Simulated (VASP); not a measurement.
# GaN: elastic constants with LDA

The system is GaN.

```
CELL_PARAMETERS angstrom
0.00000 2.22066 2.22066
2.22066 0.00000 2.22066
2.22066 2.22066 0.00000
ATOMIC_POSITIONS crystal
Ga 0.00000 0.00000 0.00000
N 0.25000 0.25000 0.25000
```

```yaml
Program: VASP 6.6.1
Task: elastic constants
Functional: LDA
Potentials_or_basis: VASP PAW LDA potentials, release 64 (Ga_d, N)
Cutoff: 600 eV
k_mesh: 10 × 10 × 10
Occupations: gaussian, width 0.01 eV
Spin: no spin polarisation
Dipole_correction: no
Ions_in_elastic_constants: relaxed
Further_INCAR_settings: ALGO = Normal; EDIFF = 1e-08; NBANDS = 16; IBRION = 6; POTIM = 0.015; NSW = 1; ISIF = 3
```

```yaml
Elastic_constants_C11_C12_C44: 298, 171, 162 GPa
Voigt_bulk_modulus: 213 GPa
Highest_phonon_frequency_at_Γ_LO-TO_splitting_left_out: 565 cm⁻¹
```

Phonon frequencies in cm⁻¹ (negative: imaginary):
| q point | frequencies |
| --- | --- |
| (0.000, 0.000, 0.000) | 0 0 0 565 565 565 |

Elastic tensor in Voigt notation (GPa, in the Cartesian axes of the cell as first typed):
```
298 171 171   0   0   0
171 298 171   0   0   0
171 171 298   0   0   0
  0   0   0 162   0   0
  0   0   0   0 162   0
  0   0   0   0   0 162
```

Clamped-ion elastic tensor (GPa):
```
298 171 171   0   0   0
171 298 171   0   0   0
171 171 298   0   0   0
  0   0   0 216   0   0
  0   0   0   0 216   0
  0   0   0   0   0 216
```

It took 9.6 min on 1 thread of Intel(R) Xeon(R) Platinum 8488C (Sapphire Rapids) (shared host), peak memory 0.33 GiB.

Note on the elastic constants: the cell is under a pressure of 3.0 GPa, the mean of the first three numbers on the first "in kB" line of OUTCAR. With IBRION = 6, VASP's tables follow a convention in which the nine constants of the upper-left block (C11, C12, …, C33) lack the cell's pressure, while stability, moduli and sound speeds follow from the slopes of stress against strain, which include it. So 3.0 GPa was added to those nine, and the others, such as C44, are unchanged. That makes C11 298 GPa in place of 295, and the Voigt bulk modulus 213 GPa in place of 210.

Caveat: the cell is under stress, which shifts elastic constants.
